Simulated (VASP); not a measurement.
# Al in VASP: relaxation of the atoms with PBE

Aim: the relaxation of the atoms of Al with PBE.

All numbers are computed with VASP 6.6.1; they aren't measurements. Logs are shortened: lines on timing, memory, paths and dates and some standing lists are left out, and cuts for length are marked.

### Step 1. The cell of the first run

The cell holds a slab with vacuum, 9 atoms: a = 2.864 Å, b = 2.864 Å, c = 32.200 Å, α = 90.00°, β = 90.00°, γ = 90.00°.

### Step 2. Relaxation of the atoms, PBE

Contents of INCAR:

```
ALGO     = Normal         # electronic algorithm
DIPOL    = 0.5 0.5 0.500
EDIFF    = 1E-6           # SCF threshold, eV
EDIFFG   = -0.01          # ionic threshold
ENCUT    = 520            # plane-wave cutoff, eV
GGA      = PE             # functional
IBRION   = 2              # ionic algorithm
IDIPOL   = 3            
ISIF     = 2              # what is computed and relaxed
ISMEAR   = 0              # smearing method
KPAR     = 2            
LASPH    = T              # aspherical terms in the spheres
LCHARG   = F              # write CHGCAR
LDIPOL   = T            
LREAL    = F              # projectors in reciprocal space
LWAVE    = F              # write WAVECAR
NELM     = 60             # most SCF steps
NSW      = 100            # ionic steps
PREC     = Accurate       # precision mode
SIGMA    = 0.05           # smearing width, eV
```

Contents of KPOINTS:

```
k-points
0
Gamma
  20 20 1
```

Contents of POSCAR:

```
Al
1.0
    2.8637824638      0.0000000000      0.0000000000
    0.0000000000      2.8637824638      0.0000000000
    0.0000000000      0.0000000000     32.2000000000
Al
9
Direct
    0.0000000000      0.0000000000      0.2484472050
    0.5000000000      0.5000000000      0.3113354037
    0.0000000000      0.0000000000      0.3742236025
    0.5000000000      0.5000000000      0.4371118012
    0.0000000000      0.0000000000      0.5000000000
    0.5000000000      0.5000000000      0.5628881988
    0.0000000000      0.0000000000      0.6257763975
    0.5000000000      0.5000000000      0.6886645963
    0.0000000000      0.0000000000      0.7515527950
```

Potentials or basis: VASP PAW PBE potentials, release 64 (Al).

Run with:

```bash
$ cat potpaw_PBE.64/Al/POTCAR > POTCAR
$ mpirun -np 2 vasp_std > vasp.out
```

OUTCAR:

```text
EDIFF = 1E-6
   EDIFFG = -0.01
   ENCUT = 520
   GGA = PE
   IBRION = 2
   ISIF = 2
   ISMEAR = 0
   LASPH = T
   LREAL = F
   NELM = 60
   NSW = 100
   PREC = Accurate

 ion  position               nearest neighbor table
   1  0.000  0.000  0.248-   2 2.86   2 2.86   2 2.86   2 2.86
   2  0.500  0.500  0.311-   1 2.86   1 2.86   1 2.86   1 2.86   3 2.86   3 2.86   3 2.86   3 2.86

   3  0.000  0.000  0.374-   4 2.86   4 2.86   4 2.86   4 2.86   2 2.86   2 2.86   2 2.86   2 2.86

   4  0.500  0.500  0.437-   3 2.86   3 2.86   3 2.86   3 2.86   5 2.86   5 2.86   5 2.86   5 2.86
[... 5 lines left out ...]
   7  0.000  0.000  0.626-   6 2.86   6 2.86   6 2.86   6 2.86   8 2.86   8 2.86   8 2.86   8 2.86

   8  0.500  0.500  0.689-   9 2.86   9 2.86   9 2.86   9 2.86   7 2.86   7 2.86   7 2.86   7 2.86

   9  0.000  0.000  0.752-   8 2.86   8 2.86   8 2.86   8 2.86

  LATTYP: Found a simple tetragonal cell.
 ALAT       =     2.8637824638
 C/A-ratio  =    11.2438707922

  Lattice vectors:

 A1 = (   2.8637824638,   0.0000000000,   0.0000000000)
 A2 = (   0.0000000000,   2.8637824638,   0.0000000000)
 A3 = (   0.0000000000,   0.0000000000,  32.2000000000)

Analysis of symmetry for initial positions (statically):
=====================================================================
 Subroutine PRICEL returns:
 Original cell was already a primitive cell.

 Routine SETGRP: Setting up the symmetry group for a
 simple tetragonal supercell.

 Subroutine GETGRP returns: Found 16 space group operations
 (whereof 16 operations were pure point group operations)
 out of a pool of 16 trial point group operations.

The static configuration has the point symmetry D_4h.

Analysis of symmetry for dynamics (positions and initial velocities):
=====================================================================
 Subroutine PRICEL returns:
 Original cell was already a primitive cell.

 Routine SETGRP: Setting up the symmetry group for a
 simple tetragonal supercell.

 Subroutine GETGRP returns: Found 16 space group operations
 (whereof 16 operations were pure point group operations)
 out of a pool of 16 trial point group operations.

The dynamic configuration has the point symmetry D_4h.

 Subroutine INISYM returns: Found 16 space group operations
 (whereof 16 operations are pure point group operations),
 and found     1 'primitive' translations

----------------------------------------------------------------------------------------

                                     Primitive cell

  volume of cell :     264.0802

  direct lattice vectors                    reciprocal lattice vectors
     2.863782464  0.000000000  0.000000000     0.349188534  0.000000000  0.000000000
     0.000000000  2.863782464  0.000000000     0.000000000  0.349188534  0.000000000
     0.000000000  0.000000000 32.200000000     0.000000000  0.000000000  0.031055901

  length of vectors
     2.863782464  2.863782464 32.200000000     0.349188534  0.349188534  0.031055901

  position of ions in fractional coordinates (direct lattice)
     0.000000000  0.000000000  0.248447205
     0.500000000  0.500000000  0.311335404
     0.000000000  0.000000000  0.374223603
     0.500000000  0.500000000  0.437111801
     0.000000000  0.000000000  0.500000000
     0.500000000  0.500000000  0.562888199
     0.000000000  0.000000000  0.625776397
     0.500000000  0.500000000  0.688664596
     0.000000000  0.000000000  0.751552795

  ion indices of the primitive-cell ions
   primitive index   ion index
                 1           1
                 2           2
                 3           3
                 4           4
                 5           5
                 6           6
                 7           7
                 8           8
                 9           9

----------------------------------------------------------------------------------------

 KPOINTS: k-points

Automatic generation of k-mesh.
 Grid dimensions read from file:
 generate k-points for:   20   20    1

 Generating k-lattice:

  Cartesian coordinates                     Fractional coordinates (reciprocal lattice)
     0.017459427  0.000000000  0.000000000     0.050000000  0.000000000  0.000000000
     0.000000000  0.017459427  0.000000000     0.000000000  0.050000000  0.000000000
     0.000000000  0.000000000  0.031055901     0.000000000  0.000000000  1.000000000

  Length of vectors
     0.017459427  0.017459427  0.031055901

  Shift w.r.t. Gamma in fractional coordinates (k-lattice)
     0.000000000  0.000000000  0.000000000

 Subroutine IBZKPT returns following result:
 ===========================================

 Found     66 irreducible k-points:

 Following reciprocal coordinates:
            Coordinates               Weight
  0.000000  0.000000  0.000000      1.000000
  0.050000  0.000000  0.000000      4.000000
  0.100000  0.000000  0.000000      4.000000
  0.150000  0.000000  0.000000      4.000000
  0.200000  0.000000  0.000000      4.000000
  0.250000  0.000000  0.000000      4.000000
[... 16 lines left out ...]
  0.150000  0.100000  0.000000      8.000000
  0.200000  0.100000  0.000000      8.000000
 [... further k-points ...]
   k-points           NKPTS =     66   k-points in BZ     NKDIM =     66   number of bands    NBANDS=     18
   number of dos      NEDOS =    301   number of ions     NIONS =      9
   total plane-waves  NPLWV = 138240
   dimension x,y,z NGX =    24 NGY =   24 NGZ =  240
   dimension x,y,z NGXF=    48 NGYF=   48 NGZF=  480
   ions per type =               9
   NGX,Y,Z   is equivalent  to a cutoff of  13.93, 13.93, 12.39 a.u.
   NGXF,Y,Z  is equivalent  to a cutoff of  27.86, 27.86, 24.78 a.u.
 SYSTEM =  unknown system
   PREC   = accura    normal or accurate (medium, high low for compatibility)
   ISTART =      0    job   : 0-new  1-cont  2-samecut
   ICHARG =      2    charge: 1-file 2-atom 10-const
   ISPIN  =      1    spin polarized calculation?
   LNONCOLLINEAR =      F non collinear calculations
   LSORBIT =      F    spin-orbit coupling
   LASPH  =      T    aspherical Exc in radial PAW
   ENCUT  =  520.0 eV  38.22 Ry    6.18 a.u.   5.32  5.32 59.87*2*pi/ulx,y,z
   NELM   =     60;   NELMIN=  2; NELMDL= -5     # of ELM steps
   EDIFF  = 0.1E-05   stopping-criterion for ELM
   LREAL  =      F    real-space projection
   EDIFFG = -.1E-01   stopping-criterion for IOM
   NSW    =    100    number of steps for IOM
   IBRION =      2    ionic relax: 0-MD 1-quasi-New 2-CG
   NFREE  =      1    steps in history (QN), initial steepest desc. (CG)
   ISIF   =      2    stress and relaxation
   ISYM   =      2    0-nonsym 1-usesym 2-fastsym
   POTIM  = 0.5000    time-step for ionic-motion
   TEBEG  =    0.0;   TEEND  =   0.0 temperature during run
   PSTRESS=    0.0 pullay stress
   NELECT =      27.0000    total number of electrons
   NUPDOWN=      -1.0000    fix difference up-down
   EMIN   =  10.00;   EMAX   =-10.00  energy-range for DOS
   EFERMI =   0.00;   METHOD = LEGACY
   ISMEAR =     0;   SIGMA  =   0.05  broadening in eV -4-tet -1-fermi 0-gaus
   EFERMI_NEDOS =   21; number of points for ismear=-14 and -15
   IALGO  =     38    algorithm
   IMIX   =      4    mixing-type and parameters
     AMIX     =   0.40;   BMIX     =  1.00
     AMIX_MAG =   1.60;   BMIX_MAG =  1.00
  volume/ion in A,a.u.               =      29.34       198.01
  Fermi-wavevector in a.u.,A,eV,Ry     =   0.765510  1.446604  7.973086  0.586005
  Thomas-Fermi vector in A             =   1.865646
   LORBIT       =      0    0 simple, 1 ext, 2 COOP (PROOUT), +10 PAW based schemes
   GGA     = PE    functional components
   LHFCALC =     F    Hartree Fock is set to
   AEXX    =    0.0000 exact exchange contribution
   IVDW    =     0    specifies the selected vdW correction
   LEPSILON=     F    determine dielectric tensor
   LRPA    =     F    only Hartree local field effects (RPA)
 conjugate gradient relaxation of ions
 non-spin polarized calculation
 Gauss-broadening in eV      SIGMA  =   0.05
  energy-cutoff  :      520.00
  volume of cell :      264.08
 maximum number of plane-waves:      7181
 NGX is ok and might be reduce to    24

--------------------------------------- Ionic step        1  -------------------------------------------

 number of electron      27.0000000 magnetization

 Free energy of the ion-electron system (eV)
  ---------------------------------------------------
  ext. energy  EPLUGINS =         0.00000000
  ---------------------------------------------------
  free energy    TOTEN  =       -32.72829553 eV

  energy without entropy =      -32.72217139  energy(sigma->0) =      -32.72523346

------------------------ aborting loop because EDIFF is reached ----------------------------------------

  FORCE on cell =-STRESS in cart. coord.  units (eV):
  Direction    XX          YY          ZZ          XY          YZ          ZX
  --------------------------------------------------------------------------------------
  -------------------------------------------------------------------------------------
  Total       -2.0332747     -2.0332747     -0.1060882      0.0000000      0.0000000      0.0000000
  in kB      -12.3358966    -12.3358966     -0.6436384      0.0000000      0.0000000      0.0000000
  external PRESSURE =      -8.4384772 kB  Pullay stress =       0.0000000 kB
[... 116 lines left out ...]
--------------------------------------- Ionic step        4  -------------------------------------------

 number of electron      27.0000000 magnetization

 dipolmoment           0.000000      0.000000     -0.000000 electrons x Angstroem

------------------------ aborting loop because EDIFF is reached ----------------------------------------

  FORCE on cell =-STRESS in cart. coord.  units (eV):
  Direction    XX          YY          ZZ          XY          YZ          ZX
  --------------------------------------------------------------------------------------
  -------------------------------------------------------------------------------------
  Total       -2.0479795     -2.0479795     -0.2407073      0.0000000      0.0000000      0.0000000
  in kB      -12.4251106    -12.4251106     -1.4603735      0.0000000      0.0000000      0.0000000
  external PRESSURE =      -8.7701982 kB  Pullay stress =       0.0000000 kB
[... 30 lines left out ...]
--------------------------------------- Ionic step        5  -------------------------------------------

 number of electron      27.0000000 magnetization

 dipolmoment           0.000000      0.000000      0.000000 electrons x Angstroem

 Free energy of the ion-electron system (eV)
  ---------------------------------------------------
  ext. energy  EPLUGINS =         0.00000000
  ---------------------------------------------------
  free energy    TOTEN  =       -32.73005792 eV

  energy without entropy =      -32.72384643  energy(sigma->0) =      -32.72695218

 E-fermi :   2.7179     XC(G=0):  -6.3947

 val. band max:        2.7130292000   @ k =   0.3500   0.1000   0.0000
 cond. band min:       2.7191045482   @ k =   0.4500   0.4500   0.0000
 fundamental gap:      0.0060753482
 Fermi energy:         2.7178915245

 k-point     1 :       0.0000    0.0000    0.0000
  band No.  band energies     occupation
      1      -8.3255      2.00000
      2      -7.9798      2.00000
      3      -7.4768      2.00000
      4      -6.7657      2.00000
      5      -5.8793      2.00000
      6      -4.8282      2.00000
[... 481 lines left out ...]
      5      -4.9937      2.00000
      6      -3.9483      2.00000
[... 10 lines left out ...]
     17       5.1849      0.00000
     18       6.1803      0.00000

 [... further k-points ...]

------------------------ aborting loop because EDIFF is reached ----------------------------------------

 vacuum level on the upper side and lower side of the slab       (xc-potential included)        -0.344        -0.344

  FORCE on cell =-STRESS in cart. coord.  units (eV):
  Direction    XX          YY          ZZ          XY          YZ          ZX
  --------------------------------------------------------------------------------------
  -------------------------------------------------------------------------------------
  Total       -2.0520257     -2.0520257     -0.2804300      0.0000000      0.0000000      0.0000000
  in kB      -12.4496593    -12.4496593     -1.7013714      0.0000000      0.0000000      0.0000000
  external PRESSURE =      -8.8668966 kB  Pullay stress =       0.0000000 kB
[... 24 lines left out ...]
  FREE ENERGIE OF THE ION-ELECTRON SYSTEM (eV)
  ---------------------------------------------------
  free  energy   TOTEN  =       -32.7300579239 eV

  energy  without entropy=      -32.7238464315  energy(sigma->0) =      -32.72695218

 reached required accuracy - stopping structural energy minimisation

 vacuum level on the upper side and lower side of the slab         6.726         6.726
```

It took 6.4 min on 2 MPI ranks of AMD EPYC 9R45 (Zen 5), shared host; peak memory 0.49 GiB.

What came out:

```
Free energy                  : -32.7301 eV
Energy gained by relaxing    : 0.2 meV/atom
Ionic steps                  : 5
Largest force after relaxing : 0.010 eV/Å
Band gap on the k mesh       : zero (an odd number of electrons rules out a gap without spin polarisation)
```

Forces on the atoms (eV/Å):
```
Al   0.000  0.000  0.010
Al   0.000  0.000  0.008
Al   0.000  0.000  0.003
Al   0.000  0.000  0.000
Al   0.000  0.000  0.000
Al   0.000  0.000  0.000
Al   0.000  0.000 -0.003
Al   0.000  0.000 -0.008
Al   0.000  0.000 -0.010
```

The path:
```tsv
step	energy change (eV)	largest force (eV/Å)	pressure (GPa)
1	0.0000	0.0582	-0.84
2	-0.0006	0.0435	-0.85
3	-0.0013	0.0448	-0.87
4	-0.0015	0.0315	-0.88
5	-0.0018	0.0098	-0.89
```

Final structure:
```
Al
1.0
     2.86378    0.00000    0.00000
     0.00000    2.86378    0.00000
     0.00000    0.00000   32.20000
Al
9
Direct
  0.00000 0.00000 0.24810
  0.50000 0.50000 0.31159
  0.00000 0.00000 0.37459
  0.50000 0.50000 0.43759
  0.00000 0.00000 0.50000
  0.50000 0.50000 0.56241
  0.00000 0.00000 0.62541
  0.50000 0.50000 0.68841
  0.00000 0.00000 0.75190
```

Caveat: the highest band is partly filled, so the run has too few bands.
